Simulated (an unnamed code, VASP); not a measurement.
**Re in VASP and in the unnamed code**

The input INCAR:

```
ALGO = Normal ; EDIFF = 1E-7
ENCUT = 520 ; GGA = RP
ISIF = 2 ; ISMEAR = -1
LASPH = True ; LCHARG = False
LREAL = False ; LWAVE = False
NBANDS = 14 ; NELM = 100
PREC = Accurate ; SIGMA = 0.1
```

KPOINTS

```
k-points
0
Gamma
  16 16 8
```

POSCAR

```
Re
1.0
   -1.9215394333      1.5788153131      1.4084577044
    1.5788153131     -1.9215394333      1.4084577044
    3.5586405414      3.5586405414     -2.0361575582
Re
2
Direct
    0.9583635481      0.0416364519      1.0000000000
    0.7916364519      0.2083635481      0.5000000000
```

Input for the unnamed code:

```yaml
crystal:
  lattice:
    - [-1.9215394333, 1.5788153131, 1.4084577044]
    - [1.5788153131, -1.9215394333, 1.4084577044]
    - [3.5586405414, 3.5586405414, -2.0361575582]
  atoms:
    - { symbol: Re, position: [0.9583635481, 0.0416364519, 1.0] }
    - { symbol: Re, position: [0.7916364519, 0.2083635481, 0.5] }
hamiltonian:
  xc: rpbe
  pseudopotentials:
    kind: paw
    paw:
      Re: "pseudopotentials/Re.paw"
basis:
  ecutwfc: 420
  fft_grid_basis: typed
kpoints:
  mp_grid: { grid: [16, 16, 8], shift: [0, 0, 0] }
magnetization:
  spin_polarized: false
scf:
  occupations: { method: fermi_dirac, width: 0.1 }
  lower_state_search: "off"
output:
  stress: true
```

Alike in both runs: task single point; functional RPBE; k mesh 16 × 16 × 8; occupations fermi-dirac, width 0.1 eV; no spin polarisation.

|  | VASP | unnamed code |
| --- | --- | --- |
| version | VASP 6.6.1 | unnamed code |
| potentials or method | VASP PAW PBE potentials, release 64 (Re) | plane waves (420 eV) with PAW, scalar-relativistic |
| plane-wave cutoff (eV) | 520 | 420 |
| valence electrons in the cell | 14 | 30 |

VASP gave:

```
pressure (GPa)                                                : -23.6
traceless stress, the component that is largest in VASP (GPa) : -0.30
```

Q: Which values does the unnamed code return?

A: Pressure (GPa): -22.7; traceless stress, the component that is largest in VASP (GPa): -0.19.

VASP's potentials were made for PBE, not for RPBE. The functional is the same, so the differences come from potentials, cutoffs and numerics. VASP's potentials hold 14 valence electrons a cell and the unnamed code's 30, so a difference there can come from the potentials and not from the codes.

Neither program's run includes spin-orbit coupling.

Cost of the runs:

- unnamed code: 2.9 s of wall time on 2 threads of an AMD EPYC 9R45 (Zen 5).

Each run was timed once on a host shared with other jobs, which can slow it. A run may also have computed things that aren't shown. The unnamed code was a development build.
